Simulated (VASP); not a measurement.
# SiGe2N (P-6m2) in VASP: further runs, part 2 of 2

VASP 6.6.1. Earlier steps stand in the parts before.

## 3. Relaxation of cell and atoms, PBE

This run uses another cell than the first one, of 15.77 Å³/atom.

INCAR

```
SYSTEM = SiGe2N
ALGO = Normal
EDIFF = 1E-6
EDIFFG = -0.01
ENCUT = 600
GGA = PE
IBRION = 2
ISIF = 3
ISMEAR = 0
LASPH = .TRUE.
LCHARG = .FALSE.
LREAL = .FALSE.
LWAVE = .FALSE.
NELM = 80
NSW = 100
PREC = Accurate
SIGMA = 0.1
```

KPOINTS

```
k-points
0
G
  12 12 8
  0 0 0
```

POSCAR

```
SiGe2N
1.0
    3.6546697300      0.0000000000      0.0000000000
   -1.8273348600      3.1650368300      0.0000000000
    0.0000000000      0.0000000000      5.4531271800
Si Ge N
1 2 1
Direct
    0.0000000000      0.0000000000      0.0000000000
    0.6666666700      0.3333333300      0.7352612600
    0.6666666700      0.3333333300      0.2647387400
    0.3333333300      0.6666666700      0.5000000000
```

Potentials or basis: VASP PAW PBE potentials, release 64 (Si, Ge_d, N).

Started as:

```console
> cat potpaw_PBE.64/Si/POTCAR potpaw_PBE.64/Ge_d/POTCAR potpaw_PBE.64/N/POTCAR > POTCAR
> mpirun -np 1 vasp_std > vasp.out
```

OUTCAR:

```text
SYSTEM = SiGe2N
   EDIFF = 1E-6
   EDIFFG = -0.01
   ENCUT = 600
   GGA = PE
   IBRION = 2
   ISIF = 3
   ISMEAR = 0
   LASPH = .TRUE.
   LREAL = .FALSE.
   NELM = 80
   NSW = 100
   PREC = Accurate

 ion  position               nearest neighbor table
   1  0.000  0.000  0.000-   2 2.56   3 2.56   2 2.56   3 2.56   2 2.56   3 2.56
   2  0.667  0.333  0.735-   1 2.56   1 2.56   1 2.56   3 2.57   3 2.89
   3  0.667  0.333  0.265-   1 2.56   1 2.56   1 2.56   2 2.57   2 2.89
   4  0.333  0.667  0.500-

  LATTYP: Found a hexagonal cell.
 ALAT       =     3.6546697300
 C/A-ratio  =     1.4920984885

  Lattice vectors:

 A1 = (   3.6546697300,   0.0000000000,   0.0000000000)
 A2 = (  -1.8273348600,   3.1650368300,   0.0000000000)
 A3 = (   0.0000000000,   0.0000000000,   5.4531271800)

Analysis of symmetry for initial positions (statically):
=====================================================================
 Subroutine PRICEL returns:
 Original cell was already a primitive cell.

 Routine SETGRP: Setting up the symmetry group for a
 hexagonal supercell.

 Subroutine GETGRP returns: Found 12 space group operations
 (whereof 12 operations were pure point group operations)
 out of a pool of 24 trial point group operations.

The static configuration has the point symmetry D_3h.

Analysis of symmetry for dynamics (positions and initial velocities):
=====================================================================
 Subroutine PRICEL returns:
 Original cell was already a primitive cell.

 Routine SETGRP: Setting up the symmetry group for a
 hexagonal supercell.

 Subroutine GETGRP returns: Found 12 space group operations
[... 145 lines left out ...]
   NGX = 15   NGY = 15   NGZ = 21

--------------------------------------- Ionic step        1  -------------------------------------------

 number of electron      36.9999987 magnetization

 Free energy of the ion-electron system (eV)
  ---------------------------------------------------
  ext. energy  EPLUGINS =         0.00000000
  ---------------------------------------------------
  free energy    TOTEN  =       -19.15467527 eV

  energy without entropy =      -19.13989017  energy(sigma->0) =      -19.14728272

------------------------ aborting loop because EDIFF is reached ----------------------------------------

  FORCE on cell =-STRESS in cart. coord.  units (eV):
  Direction    XX          YY          ZZ          XY          YZ          ZX
  --------------------------------------------------------------------------------------
  -------------------------------------------------------------------------------------
  Total       -3.0072184     -3.0072185      3.8848715     -0.0000000      0.0000000     -0.0000000
  in kB      -76.3841110    -76.3841111     98.6767217     -0.0000001      0.0000000     -0.0000000
  external PRESSURE =     -18.0305001 kB  Pullay stress =       0.0000000 kB
[... 95 lines left out ...]
  FREE ENERGIE OF THE ION-ELECTRON SYSTEM (eV)
  ---------------------------------------------------
  free  energy   TOTEN  =       -19.7764250970 eV

  energy  without entropy=      -19.7690784482  energy(sigma->0) =      -19.77275177

[... ionic steps 4 to 22 ...]

--------------------------------------- Ionic step       23  -------------------------------------------

 number of electron      37.0000000 magnetization

------------------------ aborting loop because EDIFF is reached ----------------------------------------
[... 71 lines left out ...]
--------------------------------------- Ionic step       25  -------------------------------------------

 number of electron      37.0000001 magnetization

 Free energy of the ion-electron system (eV)
  ---------------------------------------------------
  ext. energy  EPLUGINS =         0.00000000
  ---------------------------------------------------
  free energy    TOTEN  =       -20.19299740 eV

  energy without entropy =      -20.18589214  energy(sigma->0) =      -20.18944477

 E-fermi :   7.8938     XC(G=0): -11.4925

 val. band max:        7.8848146269   @ k =   0.3333   0.1667   0.3750
 cond. band min:       7.9077194473   @ k =   0.0833   0.0000   0.5000
 fundamental gap:      0.0229048204
 Fermi energy:         7.8937922178

 k-point     1 :       0.0000    0.0000    0.0000
  band No.  band energies     occupation
      1     -17.2007      2.00000
      2     -17.1621      2.00000
      3     -17.1621      2.00000
      4     -17.1552      2.00000
      5     -17.1552      2.00000
      6     -17.1240      2.00000
[... 589 lines left out ...]
     21      11.1947      0.00000
     22      11.4177      0.00000

 [... further k-points ...]

------------------------ aborting loop because EDIFF is reached ----------------------------------------

  FORCE on cell =-STRESS in cart. coord.  units (eV):
  Direction    XX          YY          ZZ          XY          YZ          ZX
  --------------------------------------------------------------------------------------
  -------------------------------------------------------------------------------------
  Total       -0.0334186     -0.0334186     -0.0344295     -0.0000000     -0.0000000      0.0000000
  in kB       -0.9229755     -0.9229755     -0.9508961     -0.0000000     -0.0000000      0.0000000
  external PRESSURE =      -0.9322824 kB  Pullay stress =       0.0000000 kB
[... 19 lines left out ...]
  FREE ENERGIE OF THE ION-ELECTRON SYSTEM (eV)
  ---------------------------------------------------
  free  energy   TOTEN  =       -20.1929973965 eV

  energy  without entropy=      -20.1858921445  energy(sigma->0) =      -20.18944477

 reached required accuracy - stopping structural energy minimisation
```

CONTCAR:

```text
SiGe2N
   1.00000000000000
     3.0159230543657687   -0.0000000009744030   -0.0000000000000000
    -1.5079615239006194    2.6118659820991317    0.0000000000000000
     0.0000000000000000    0.0000000000000000    7.3644051127287229
  Si              Ge              N
     1     2     1
Direct
     0.0000000000000000    0.0000000000000000    0.0000000000000000
     0.6666666699999979    0.3333333300000021    0.6908754163915434
     0.6666666699999979    0.3333333300000021    0.3091245836084570
     0.3333333300000021    0.6666666699999979    0.5000000000000000

  0.00000000E+00  0.00000000E+00  0.00000000E+00
  0.00000000E+00  0.00000000E+00  0.00000000E+00
  0.00000000E+00  0.00000000E+00  0.00000000E+00
  0.00000000E+00  0.00000000E+00  0.00000000E+00
```

It took 19 min on 1 thread of Intel Xeon 6975P-C (Granite Rapids), shared host; peak memory 0.32 GiB.

Results:

- Free energy: -20.1930 eV
- Relaxed volume: 14.50 Å³/atom
- Relaxed cell: a = 3.016 Å, b = 3.016 Å, c = 7.364 Å, α = 90.00°, β = 90.00°, γ = 120.00°
- Space group after relaxing (to 0.1 Å): P-6m2 (No. 187)
- Energy gained by relaxing: 259.6 meV/atom
- Ionic steps: 25
- Pressure after relaxing: -0.1 GPa
- Largest force after relaxing: 0.006 eV/Å

Forces in eV/Å, atoms in the order of the input:
```
Si   0.000  0.000  0.000
Ge   0.000  0.000  0.006
Ge   0.000  0.000 -0.006
N    0.000  0.000  0.000
```

Step by step:
```
step  energy change (eV)  largest force (eV/Å)  pressure (GPa)  volume (Å³)
   1              0.0000                0.3189           -1.80        63.08
   2             -0.3715                0.5558           -1.79        61.33
   3             -0.6217                1.6257            5.73        54.74
   4             -0.6799                1.1294            3.10        56.49
   5             -0.8389                0.3267           -0.56        58.74
   6             -0.8619                0.0367           -1.36        59.68
   7             -0.8542                0.6153           -2.42        61.53
   8             -0.8653                0.2976           -1.84        60.55
   9             -0.9883                0.3338           -1.87        60.14
  10             -0.3102                0.9787            7.64        57.04
  11             -0.9837                0.8904           -0.63        59.89
  12             -0.8432                1.1758           -2.76        58.56
  13             -1.0218                0.1317           -1.82        59.50
  14             -1.0218                0.1555           -1.81        59.51
  15             -1.0287                0.2025            1.59        57.22
  16             -1.0316                0.1865            0.37        58.03
  17             -1.0349                0.0615           -0.10        57.97
  18             -1.0349                0.0676           -0.09        57.97
  19             -1.0376                0.0427            0.03        57.88
  20             -1.0381                0.0316            0.20        57.82
  21             -1.0381                0.0332            0.17        57.83
  22             -1.0383                0.0062            0.18        57.95
  23             -1.0382                0.0357            0.03        58.15
  24             -1.0383                0.0178           -0.11        58.07
  25             -1.0383                0.0060           -0.09        58.01
```

Final structure:
```xyz
4
Lattice="3.0159 0.0000 0.0000 -1.5080 2.6119 0.0000 0.0000 0.0000 7.3644" Properties=species:S:1:pos:R:3 pbc="T T T"
Si    0.0000    0.0000    0.0000
Ge    1.5080    0.8706    5.0879
Ge    1.5080    0.8706    2.2765
N     0.0000    1.7412    3.6822
```

Caveat: the highest band is partly filled, so the run has too few bands; a cell axis changed by over 15 % at a fixed basis, so the end point is rough.
